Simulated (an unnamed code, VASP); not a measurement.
Two plane-wave programs on Ga4AsP3

The input INCAR:

```
PREC     = Accurate       # precision mode
ENCUT    = 520            # plane-wave cutoff, eV
EDIFF    = 1E-7           # SCF threshold, eV
ISMEAR   = 0              # smearing method
SIGMA    = 0.1            # smearing width, eV
LREAL    = False          # projectors in reciprocal space
LASPH    = True           # aspherical terms in the spheres
NELM     = 60             # most SCF steps
ALGO     = Normal         # electronic algorithm
ISIF     = 2              # what is computed and relaxed
LWAVE    = False          # write WAVECAR
LCHARG   = False          # write CHGCAR
GGA      = PE             # functional
NBANDS   = 46             # bands
```

KPOINTS

```
Automatic mesh
0
Gamma
  4 4 2
```

POSCAR

```
Ga4AsP3
1.0
    3.8240508600      0.0000000000      0.0000000000
    0.0000000000      3.8240508600      0.0000000000
    0.0000000000      0.0000000000     10.8160491800
Ga P As
4 3 1
Direct
    0.5000000000      0.0000000000      0.6250000000
    0.0000000000      0.5000000000      0.8750000000
    0.5000000000      0.0000000000      0.1250000000
    0.0000000000      0.5000000000      0.3750000000
    0.0000000000      0.0000000000      0.0000000000
    0.5000000000      0.5000000000      0.2500000000
    0.5000000000      0.5000000000      0.7500000000
    0.0000000000      0.0000000000      0.5000000000
```

Input for the unnamed code:

```yaml
crystal:
  lattice:
    - [3.82405086, 0.0, 0.0]
    - [0.0, 3.82405086, 0.0]
    - [0.0, 0.0, 10.81604918]
  atoms:
    - { symbol: Ga, position: [0.5, 0.0, 0.625] }
    - { symbol: Ga, position: [0.0, 0.5, 0.875] }
    - { symbol: Ga, position: [0.5, 0.0, 0.125] }
    - { symbol: Ga, position: [0.0, 0.5, 0.375] }
    - { symbol: P, position: [0.0, 0.0, 0.0] }
    - { symbol: P, position: [0.5, 0.5, 0.25] }
    - { symbol: P, position: [0.5, 0.5, 0.75] }
    - { symbol: As, position: [0.0, 0.0, 0.5] }
basis:
  ecutwfc: 420
kpoints:
  mp_grid: { grid: [4, 4, 2] }
hamiltonian:
  xc: pbe
scf:
  occupations: { method: gaussian, width: 0.1 }
  lower_state_search: "off"
output:
  forces: true
  stress: true
  eigenvalues: true
```

Alike in both runs: task single point; functional PBE; k mesh 4 × 4 × 2; occupations gaussian, width 0.1 eV; no spin polarisation.

|  | VASP | unnamed code |
| --- | --- | --- |
| version | VASP 6.6.1 | unnamed code |
| potentials or method | VASP PAW PBE potentials, release 64 (Ga_d, P, As) | scalar-relativistic, plane waves, PAW |
| plane-wave cutoff (eV) | 520 | 420 |
| valence electrons in the cell | 72 | 82 |

|  | VASP | unnamed code | unnamed code less VASP |
| --- | --- | --- | --- |
| gap on the k mesh at the Fermi level (eV) | 1.48 | 1.49 | +0.002 |
| least direct gap on the mesh (eV) | 1.49 | 1.49 | +0.002 |
| pressure (GPa) | 7.9 | 7.9 | -0.03 |
| traceless stress, the component that is largest in VASP (GPa) | -0.74 | -0.74 | 0.000 |
| rms of the force components (eV/Å) | 0.273 | 0.265 | -0.0079 |

Atom by atom the forces differ by 0.008 eV/Å (rms over components). VASP's potentials hold 72 valence electrons a cell and the unnamed code's 82, so a difference there can come from the potentials and not from the codes.

Time and hardware:

|  | unnamed code | VASP |
| --- | --- | --- |
| wall time | 4.1 s | not given |
| run on | 1 thread | 1 core |
| processor | Intel Xeon 6975P-C (Granite Rapids) | Intel Xeon 6975P-C (Granite Rapids) |
| launch command | `dft run input.yaml --threads 1 --pin off --max-ram 2560MiB --backend cpu --events-out ev --progress --plain --runs-dir out` | `mpirun -np 1 vasp_std > vasp.out` |

Each time is that of a single run on a shared host, so it is rough. A time includes anything else that the run computed. The unnamed code was a development build.
